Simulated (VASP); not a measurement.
Here is a VASP 6.6.1 calculation.

POSCAR

```
InP
1.0
    0.0256418750      2.9305000000      2.9305000000
    2.9305000000      0.0256418750      2.9305000000
    2.9561418750      2.9561418750      0.0000000000
In P
1 1
Direct
    0.0000000000      0.0000000000      0.0000000000
    0.7500000000      0.7500000000      0.7500000000
```

File INCAR.step1:

```
ALGO = Normal
EDIFF = 1E-4
ENCUT = 520
GGA = PE
ISMEAR = 0
LASPH = True
LCHARG = False
LREAL = False
LWAVE = True
NBANDS = 16
NELM = 100
PREC = Accurate
SIGMA = 0.05
```

File INCAR.step2:

```
ALGO = Normal
EDIFF = 1E-7
ENCUT = 520
ISIF = 2
ISMEAR = 0
ISTART = 1
LASPH = True
LCHARG = True
LELF = True
LMIXTAU = True
LREAL = False
LVHAR = True
LWAVE = False
METAGGA = R2SCAN
NBANDS = 16
NELM = 100
PREC = Accurate
SIGMA = 0.05
```

Contents of KPOINTS:

```
k-points
0
Gamma
  8 8 8
```

Potentials or basis: VASP PAW PBE potentials, release 64 (In_d, P).

Command:

```console
$ cat potpaw_PBE.64/In_d/POTCAR potpaw_PBE.64/P/POTCAR > POTCAR
$ cp INCAR.step1 INCAR
$ mpirun -np 1 vasp_std > vasp.out
$ cp INCAR.step2 INCAR
$ mpirun -np 1 vasp_std > vasp.out
```

Problem. Predict the largest force.

Solution. 0.149 eV/Å.

Problem. Estimate the band gap on the k mesh.

Solution. 1.14 eV, direct.

Problem. Estimate the pressure.

Solution. 1.6 GPa.

Stress tensor (GPa, compression positive):
```
 1.61 -1.31  0.00
-1.31  1.61  0.00
 0.00  0.00  1.60
```

Caveat: the cell differs from its parent crystal (strain +0.0175 x Voigt [0, 0, 0, 0, 0, 1]); the PAW data sets were made with another functional, which shifts forces and pressure a little; spin-orbit coupling is left out, which moves the levels of the heavy elements.

Time and hardware: the r2SCAN single point behind this (2 atoms in its input) took 2.6 min on one MPI rank of Intel Xeon Platinum 8259CL (Skylake/Cascade Lake). The host was shared with other jobs, which can slow a run.
